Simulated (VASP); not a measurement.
Write the native input for VASP 6.6.1 that does the following.

* Task: single point
* Functional: HSE06
* Potentials or basis: VASP PAW PBE potentials, release 64 (Mg, O)
* Cutoff: 520 eV
* k mesh: 6 × 6 × 2
* Occupations: gaussian, width 0.01 eV
* Spin: no spin polarisation
* Dipole correction: no
* Grid for exact exchange (PRECFOCK): Normal
* Further INCAR settings: ALGO = Normal; EDIFF = 1e-06; NBANDS = 16
* Share of exact exchange: 0.25
* Screening parameter: 0.2079 1/Å

The system is MgO.

```xyz
4
Lattice="3.2882 0.0000 0.0000 -1.6441 2.8477 0.0000 0.0000 0.0000 5.0344" Properties=species:S:1:pos:R:3 pbc="T T T"
Mg    0.0000    1.8985   -0.0495
Mg    1.6441    0.9492    2.4677
O     0.0000    1.8985    1.9374
O     1.6441    0.9492    4.4546
```

The input as run:

POSCAR

```
MgO
1.0
    3.2882172536      0.0000000000      0.0000000000
   -1.6441086268      2.8476796748      0.0000000000
    0.0000000000      0.0000000000      5.0343661375
Mg O
2 2
Direct
    0.3333333333      0.6666666667     -0.0098385294
    0.6666666667      0.3333333333      0.4901614706
    0.3333333333      0.6666666667      0.3848385294
    0.6666666667      0.3333333333      0.8848385294
```

INCAR.step1

```
SYSTEM = MgO
PREC = Accurate
ENCUT = 520
EDIFF = 1E-5
ISMEAR = 0
SIGMA = 0.01
LREAL = .False.
LASPH = .True.
NELM = 120
ALGO = Normal
ISIF = 2
LWAVE = .True.
LCHARG = .False.
GGA = PE
NBANDS = 16
GGA_COMPAT = .False.
```

INCAR.step2

```
SYSTEM = MgO
PREC = Accurate
ENCUT = 520
EDIFF = 1E-6
ISMEAR = 0
SIGMA = 0.01
LREAL = .False.
LASPH = .True.
NELM = 120
ALGO = Normal
ISIF = 2
LWAVE = .False.
LCHARG = .False.
GGA = PE
LHFCALC = .True.
HFSCREEN = 0.2079
PRECFOCK = Normal
ISTART = 1
NBANDS = 16
GGA_COMPAT = .False.
```

KPOINTS

```
regular mesh
0
Gamma
  6 6 2
  0 0 0
```

Potentials or basis: VASP PAW PBE potentials, release 64 (Mg, O).

Run with:

```console
$ cat potpaw_PBE.64/Mg/POTCAR potpaw_PBE.64/O/POTCAR > POTCAR
$ cp INCAR.step1 INCAR
$ mpirun -np 1 vasp_std > vasp.out
$ cp INCAR.step2 INCAR
$ mpirun -np 1 vasp_std > vasp.out
```

It gave:

* Pressure: -0.1 GPa
* Largest force: 0.005 eV/Å
* Band gap on the k mesh: 5.14 eV

Caveat: the k points lie up to 0.62 Å⁻¹ apart; the PAW data sets were made with another functional, which shifts forces and pressure a little.

Wall time 23 min on 1 thread of Intel Xeon 8259CL, on a shared host, peak memory 0.27 GiB.
